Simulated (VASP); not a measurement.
# AlRu (P4/mmm) in VASP: settings compared

Aim: see how the results for AlRu move with the level of theory and the settings. Levels: PBEsol, PBEsol+D4. Tasks: single point.

Program: VASP 6.6.1. These are calculated values, not measurements. Logs are shortened: lines on timing, memory, paths and dates and some standing lists are left out, and cuts for length are marked.

## Step 1: The cell of the first run

Symmetry: P4/mmm, No. 123, tetragonal system. The conventional cell has a = 3.141 Å, b = 3.141 Å, c = 2.842 Å, α = 90.00°, β = 90.00°, γ = 90.00°. Within 3.5 Å of Al (site symmetry 4/mmm) lie 8 Ru at 2.64 Å and 6 Al at 2.84 to 3.14 Å. Ru (site symmetry 4/mmm) has 8 Al at 2.64 Å and 6 Ru at 2.84 to 3.14 Å within 3.5 Å.

## Step 2: Single point, PBEsol (strain +0.050 along x and y, -0.050 along z)

File INCAR:

```
PREC = Accurate ; ENCUT = 520
EDIFF = 1E-6 ; ISMEAR = 0
SIGMA = 0.15 ; LREAL = F
LASPH = T ; NELM = 80
ALGO = Fast ; ISIF = 2
LWAVE = F ; LCHARG = T
GGA = PS ; LELF = T
LVHAR = T ; NBANDS = 16
```

File KPOINTS:

```
Automatic mesh
0
Gamma
  16 16 16
```

File POSCAR:

```
AlRu
1.0
    3.1411800000      0.0000000000      0.0000000000
    0.0000000000      3.1411800000      0.0000000000
    0.0000000000      0.0000000000      2.8420200000
Al Ru
1 1
Direct
    0.0000000000      0.0000000000      0.0000000000
    0.5000000000      0.5000000000      0.5000000000
```

Potentials or basis: VASP PAW PBE potentials, release 64 (Al, Ru_pv).

The run is started by

```
cat potpaw_PBE.64/Al/POTCAR potpaw_PBE.64/Ru_pv/POTCAR > POTCAR
mpirun -np 1 vasp_std > vasp.out
```

OUTCAR:

```text
PREC = Accurate
   ENCUT = 520
   EDIFF = 1E-6
   ISMEAR = 0
   LREAL = F
   LASPH = T
   NELM = 80
   ISIF = 2
   GGA = PS

 ion  position               nearest neighbor table
   1  0.000  0.000  0.000-   2 2.64   2 2.64   2 2.64   2 2.64   2 2.64   2 2.64   2 2.64   2 2.64

   2  0.500  0.500  0.500-   1 2.64   1 2.64   1 2.64   1 2.64   1 2.64   1 2.64   1 2.64   1 2.64

  LATTYP: Found a simple tetragonal cell.
 ALAT       =     3.1411800000
 C/A-ratio  =     0.9047619048

  Lattice vectors:

 A1 = (   3.1411800000,   0.0000000000,   0.0000000000)
 A2 = (   0.0000000000,   3.1411800000,   0.0000000000)
 A3 = (   0.0000000000,   0.0000000000,   2.8420200000)

Analysis of symmetry for initial positions (statically):
=====================================================================
 Subroutine PRICEL returns:
 Original cell was already a primitive cell.

 Routine SETGRP: Setting up the symmetry group for a
 simple tetragonal supercell.

 Subroutine GETGRP returns: Found 16 space group operations
 (whereof 16 operations were pure point group operations)
 out of a pool of 16 trial point group operations.

The static configuration has the point symmetry D_4h.

Analysis of symmetry for dynamics (positions and initial velocities):
=====================================================================
 Subroutine PRICEL returns:
 Original cell was already a primitive cell.

 Routine SETGRP: Setting up the symmetry group for a
 simple tetragonal supercell.

 Subroutine GETGRP returns: Found 16 space group operations
 (whereof 16 operations were pure point group operations)
 out of a pool of 16 trial point group operations.

The dynamic configuration has the point symmetry D_4h.

 Subroutine INISYM returns: Found 16 space group operations
 (whereof 16 operations are pure point group operations),
 and found     1 'primitive' translations

----------------------------------------------------------------------------------------

                                     Primitive cell

  volume of cell :      28.0422

  direct lattice vectors                    reciprocal lattice vectors
     3.141180000  0.000000000  0.000000000     0.318351702  0.000000000  0.000000000
     0.000000000  3.141180000  0.000000000     0.000000000  0.318351702  0.000000000
     0.000000000  0.000000000  2.842020000     0.000000000  0.000000000  0.351862408

  length of vectors
[... 71 lines left out ...]
   NGXF,Y,Z  is equivalent  to a cutoff of  25.40, 25.40, 28.08 a.u.
 SYSTEM =  unknown system
   PREC   = accura    normal or accurate (medium, high low for compatibility)
   ISTART =      0    job   : 0-new  1-cont  2-samecut
   ICHARG =      2    charge: 1-file 2-atom 10-const
   ISPIN  =      1    spin polarized calculation?
   LNONCOLLINEAR =      F non collinear calculations
   LSORBIT =      F    spin-orbit coupling
   LASPH  =      T    aspherical Exc in radial PAW
   ENCUT  =  520.0 eV  38.22 Ry    6.18 a.u.   5.84  5.84  5.28*2*pi/ulx,y,z
   NELM   =     80;   NELMIN=  2; NELMDL= -5     # of ELM steps
   EDIFF  = 0.1E-05   stopping-criterion for ELM
   LREAL  =      F    real-space projection
[... 7 lines left out ...]
   TEBEG  =    0.0;   TEEND  =   0.0 temperature during run
   PSTRESS=    0.0 pullay stress
   NELECT =      17.0000    total number of electrons
   NUPDOWN=      -1.0000    fix difference up-down
   EMIN   =  10.00;   EMAX   =-10.00  energy-range for DOS
   EFERMI =   0.00;   METHOD = LEGACY
   ISMEAR =     0;   SIGMA  =   0.15  broadening in eV -4-tet -1-fermi 0-gaus
   EFERMI_NEDOS =   21; number of points for ismear=-14 and -15
   IALGO  =     68    algorithm
   IMIX   =      4    mixing-type and parameters
     AMIX     =   0.40;   BMIX     =  1.00
     AMIX_MAG =   1.60;   BMIX_MAG =  1.00
  volume/ion in A,a.u.               =      14.02        94.62
  Fermi-wavevector in a.u.,A,eV,Ry     =   1.385544  2.618298 26.119529  1.919731
  Thomas-Fermi vector in A             =   2.509944
   LORBIT       =      0    0 simple, 1 ext, 2 COOP (PROOUT), +10 PAW based schemes
   GGA     = PS    functional components
   LHFCALC =     F    Hartree Fock is set to
   AEXX    =    0.0000 exact exchange contribution
   IVDW    =     0    specifies the selected vdW correction
   LEPSILON=     F    determine dielectric tensor
   LRPA    =     F    only Hartree local field effects (RPA)
 non-spin polarized calculation
 RMM-DIIS sequential band-by-band and
 Gauss-broadening in eV      SIGMA  =   0.15
  energy-cutoff  :      520.00
  volume of cell :       28.04
 maximum number of plane-waves:       792
 NGX is ok and might be reduce to    24

 number of electron      16.9999995 magnetization

 Free energy of the ion-electron system (eV)
  ---------------------------------------------------
  ext. energy  EPLUGINS =         0.00000000
  ---------------------------------------------------
  free energy    TOTEN  =       -15.36942719 eV

  energy without entropy =      -15.35094821  energy(sigma->0) =      -15.36018770

 E-fermi :  10.0495     XC(G=0): -12.4490

 val. band max:       10.0419787379   @ k =   0.3125   0.0625   0.1250
 cond. band min:      10.0502738459   @ k =   0.1250   0.0000   0.0625
 fundamental gap:      0.0082951079
 Fermi energy:        10.0494584471

 k-point     1 :       0.0000    0.0000    0.0000
  band No.  band energies     occupation
      1     -31.7670      2.00000
      2     -31.7670      2.00000
      3     -31.6408      2.00000
      4       0.5342      2.00000
      5       6.5723      2.00000
      6       6.5890      2.00000
[... 433 lines left out ...]
      3     -31.6301      2.00000
      4       4.1689      2.00000
      5       4.5467      2.00000
      6       7.2802      2.00000
[... 8 lines left out ...]
     15      23.1499      0.00000
     16      23.9150      0.00000

 [... further k-points ...]
[... 5 lines left out ...]
  --------------------------------------------------------------------------------------
  -------------------------------------------------------------------------------------
  Total       -2.8532921     -2.8532921      0.1169365      0.0000000      0.0000000      0.0000000
  in kB     -163.0211808   -163.0211808      6.6810969      0.0000000      0.0000000      0.0000000
  external PRESSURE =    -106.4537549 kB  Pullay stress =       0.0000000 kB

 VOLUME and BASIS-vectors are now :
 -----------------------------------------------------------------------------
  energy-cutoff  :      520.00
  volume of cell :       28.04
      direct lattice vectors                 reciprocal lattice vectors
     3.141180000  0.000000000  0.000000000     0.318351702  0.000000000  0.000000000
     0.000000000  3.141180000  0.000000000     0.000000000  0.318351702  0.000000000
     0.000000000  0.000000000  2.842020000     0.000000000  0.000000000  0.351862408

 POSITION                                       TOTAL-FORCE (eV/Angst)
 -----------------------------------------------------------------------------------
      0.00000      0.00000      0.00000         0.000000      0.000000      0.000000
      1.57059      1.57059      1.42101         0.000000      0.000000      0.000000
 -----------------------------------------------------------------------------------
    total drift:                                0.000000     -0.000000     -0.000000

  FREE ENERGIE OF THE ION-ELECTRON SYSTEM (eV)
  ---------------------------------------------------
  free  energy   TOTEN  =       -15.3694271870 eV

  energy  without entropy=      -15.3509482090  energy(sigma->0) =      -15.36018770
```

Wall time 89 s (1 thread of Intel Xeon 6975P-C (Granite Rapids), shared host); peak memory 0.28 GiB.

What came out:

```yaml
Free_energy: -15.3694 eV
Pressure: -10.6 GPa
Band_gap_on_the_k_mesh: zero (an odd number of electrons rules out a gap without spin polarisation)
```

Levels at points of the mesh, in eV from the Fermi level:
```
           k point  band 7  band 8  band 9  band 10  band 11  band 12
(0.00, 0.00, 0.00)   -0.30    0.36    0.36     4.79     4.79     7.89
(0.50, 0.00, 0.00)   -1.95   -0.81    0.53     1.50     7.24     9.79
(0.50, 0.50, 0.00)   -1.78   -0.54   -0.54     0.94     3.98     5.25
(0.00, 0.00, 0.50)   -1.99   -1.99    0.09     3.10     7.38     9.89
(0.50, 0.00, 0.50)   -1.56   -1.26   -0.86     1.41     5.57     5.84
(0.50, 0.50, 0.50)    1.11    1.73    2.29     3.76     3.76     4.33
```

Caveat: the cell differs from its parent crystal (strain +0.050 along x and y, -0.050 along z); the stress differs along the axes, from -16 to 1 GPa; the PAW data sets were made with another functional, which shifts forces and pressure a little.

## Step 3: Single point, PBEsol+D4

File INCAR:

```
PREC = Accurate
ENCUT = 520
EDIFF = 1E-6
ISMEAR = 0
SIGMA = 0.15
LREAL = False
LASPH = True
NELM = 80
ALGO = Fast
ISIF = 2
LWAVE = False
LCHARG = True
GGA = PS
IVDW = 13
LELF = True
LVHAR = True
NBANDS = 16
```

KPOINTS is that of step 2.

POSCAR is that of step 2.

Potentials or basis: VASP PAW PBE potentials, release 64 (Al, Ru_pv).

The run is started by

```
cat potpaw_PBE.64/Al/POTCAR potpaw_PBE.64/Ru_pv/POTCAR > POTCAR
mpirun -np 1 vasp_std > vasp.out
```

Wall time 96 s (1 thread of Intel Xeon 6975P-C (Granite Rapids), shared host); peak memory 0.28 GiB.

Results (log left out):

| Property | Result |
| --- | --- |
| Free energy | -15.8961 eV |
| Pressure | -13.4 GPa |
| Band gap on the k mesh | zero (an odd number of electrons rules out a gap without spin polarisation) |
| Dispersion energy per atom | -0.263 eV |

Stress tensor (GPa, compression positive):
```
-19.10   0.00   0.00
  0.00 -19.10   0.00
  0.00   0.00  -2.11
```

Levels at points of the mesh, in eV from the Fermi level:
```
           k point  band 5  band 6  band 7  band 8  band 9  band 10  band 11  band 12  band 13  band 14
(0.00, 0.00, 0.00)   -3.48   -3.46   -0.30    0.36    0.36     4.79     4.79     7.89    10.02    10.73
(0.50, 0.00, 0.00)   -5.80   -2.87   -1.95   -0.81    0.53     1.50     7.24     9.79    11.31    12.51
(0.50, 0.50, 0.00)   -3.29   -1.78   -1.78   -0.54   -0.54     0.94     3.98     5.25    11.80    11.92
(0.00, 0.00, 0.50)   -4.73   -2.42   -1.99   -1.99    0.09     3.10     7.38     9.89     9.89    11.90
(0.50, 0.00, 0.50)   -2.83   -1.61   -1.56   -1.26   -0.86     1.41     5.57     5.84     9.51    13.43
(0.50, 0.50, 0.50)   -4.50   -4.34    1.11    1.73    2.29     3.76     3.76     4.33     7.14     8.42
```

Caveat: the stress differs along the axes, from -19 to -2 GPa; the PAW data sets were made with another functional, which shifts forces and pressure a little.
